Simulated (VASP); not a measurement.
Crystal: As.

```xyz
1
Lattice="2.6837 0.0000 0.0000 0.0000 2.6837 0.0000 0.0000 0.0000 2.8556" Properties=species:S:1:pos:R:3 pbc="T T T"
As    0.0000    0.0000    0.0000
```

The cell was generated, and may not be a known phase.

```yaml
Program: VASP 6.6.1
Task: relaxation of cell and atoms
Functional: PBE
Potentials_or_basis: VASP PAW PBE potentials, release 64 (As)
Cutoff: 600 eV
k_mesh: 20 × 20 × 20
Occupations: gaussian, width 0.1 eV
Spin: no spin polarisation
```

At the start: pressure -0.1 GPa; volume 20.57 Å³/atom.

**Question.** Where does the relaxation end?

**Answer.** Over 5 steps the energy falls by 28.8 meV/atom and the volume is 20.39 Å³/atom (-0.8 %); space group P4/mmm (No. 123, to 0.1 Å) before, Pm-3m (No. 221, to 0.1 Å).

The path:
| step | energy change (eV) | largest force (eV/Å) | pressure (GPa) | volume (Å³) |
| --- | --- | --- | --- | --- |
| 1 | 0.0000 | 0.0000 | -0.12 | 20.57 |
| 2 | -0.0287 | 0.0000 | -0.38 | 20.50 |
| 3 | -0.0287 | 0.0000 | -0.37 | 20.49 |
| 4 | -0.0288 | 0.0000 | 0.17 | 20.35 |
| 5 | -0.0288 | 0.0000 | 0.01 | 20.39 |

Final structure:
```cif
data_structure
_symmetry_space_group_name_H-M 'P 1'
_symmetry_Int_Tables_number 1
_cell_length_a 2.7322
_cell_length_b 2.7322
_cell_length_c 2.7320
_cell_angle_alpha 90.000
_cell_angle_beta 90.000
_cell_angle_gamma 90.000
_cell_volume 20.39
loop_
_atom_site_label
_atom_site_type_symbol
_atom_site_fract_x
_atom_site_fract_y
_atom_site_fract_z
_atom_site_occupancy
As1 As 0.00000 0.00000 0.00000 1
```

Caveat: an odd number of electrons without spin polarisation forces a metal; a magnetic or distorted state may lie lower.

Run time: the PBE cell relaxation behind this took 2.1 min of wall time on one MPI rank of Intel Xeon 8481C. Launch command: `mpirun -np 1 vasp_std > vasp.out`. The host was shared, so the time is rough.
